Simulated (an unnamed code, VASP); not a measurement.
## As: VASP beside the unnamed code

```
CELL_PARAMETERS angstrom
3.54410 0.00000 0.00000
-1.77205 3.06928 0.00000
0.00000 0.00000 26.60000
ATOMIC_POSITIONS crystal
As 0.33333 0.66667 0.26335
As 0.66667 0.33333 0.31559
```

Alike in both runs: functional PBEsol; k mesh 12 × 12 × 1; occupations gaussian, width 0.03 eV; no spin polarisation.

The unnamed code relaxed the structure, and its values are those at the end. VASP's run is a single point on that final structure, the one shown.

```csv
,VASP,unnamed code
version,VASP 6.6.1,unnamed code
potentials or method,"VASP PAW PBE potentials, release 64 (As)","scalar-relativistic, plane waves, PAW"
plane-wave cutoff (eV),400,420
valence electrons in the cell,10,30
```

```csv
,VASP,unnamed code,unnamed code less VASP
gap on the k mesh at the Fermi level (eV),1.49,1.48,-0.004
least direct gap on the mesh (eV),2.08,2.09,+0.009
rms of the force components (eV/Å),0.066,0.000,-0.0660
```

VASP's potentials were made for PBE, not for PBEsol, and the unnamed code warns of the same on its side. With one functional, cell and mesh, what is left measures potentials, basis and numerics. VASP's potentials hold 10 valence electrons a cell and the unnamed code's 30, so a difference there can come from the potentials and not from the codes. The unnamed code's warnings: slab cell height set, structure snapped to symmetry.

Time and hardware:

|  | VASP | unnamed code |
| --- | --- | --- |
| wall time | not given | 4.4 s |
| run on | 1 core | 4 threads |
| processor | Intel Xeon (Emerald Rapids) | AMD EPYC 9R45 (Zen 5) |
| launch command | `mpirun -np 1 vasp_std > vasp.out` | `dft run input.yaml --threads 4 --pin off --max-ram 10240MiB --backend cpu --events-out ev --progress --plain --runs-dir out` |

Each run was timed once on a shared host, so it is rough. The unnamed code's time covers its whole relaxation, of 5 steps. The unnamed code was a development build.
